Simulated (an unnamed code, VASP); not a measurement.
## W7Au in VASP and in the unnamed code

```
W Au
1.0
     0.00000    4.16218    4.16218
     4.16218    0.00000    4.16218
     4.16218    4.16218    0.00000
W Au
7 1
Direct
  0.23083 0.76917 0.76917
  0.76917 0.23083 0.23083
  0.76917 0.23083 0.76917
  0.23083 0.76917 0.23083
  0.76917 0.76917 0.23083
  0.23083 0.23083 0.76917
  0.25000 0.25000 0.25000
  0.50000 0.50000 0.50000
```

Alike in both runs: task relaxation of cell and atoms; functional PBE; k mesh 4 × 4 × 4; occupations gaussian, width 0.1 eV; no spin polarisation.

```csv
,VASP,unnamed code
version,VASP 6.6.1,unnamed code
potentials or method,"VASP PAW PBE potentials, release 64 (W_sv, Au), cutoff 600 eV","scalar-relativistic, plane waves, PAW"
valence electrons in the cell,109,117
```

|  | VASP | unnamed code | unnamed code less VASP |
| --- | --- | --- | --- |
| gap on the k mesh at the Fermi level, each at its own relaxed structure (eV) | none | none | - |
| relaxed volume (Å³/atom) | 21.38 | 21.34 | -0.039 |
| relaxed cell length with the largest relative difference (Å) | 6.231 | 6.227 | -0.0038 |

A gap of «none» marks a metal or a gap that the smearing closes. VASP's potentials hold 109 valence electrons a cell and the unnamed code's 117, so a difference there can come from the potentials and not from the codes.

Spin-orbit coupling is off throughout. Noted on VASP's run: the volume moved by over 15 %.

Time and hardware:

- unnamed code: 42 s of wall time on 1 thread of an AMD EPYC 7B13 (Zen 3), started by `dft run input.yaml --threads 1 --pin off --max-ram 2560MiB --backend cpu --events-out ev --progress --plain --runs-dir out`.

Each run was timed once on a host shared with other jobs, which can slow it. The unnamed code's time covers its whole relaxation, of 6 steps. The unnamed code was a development build.
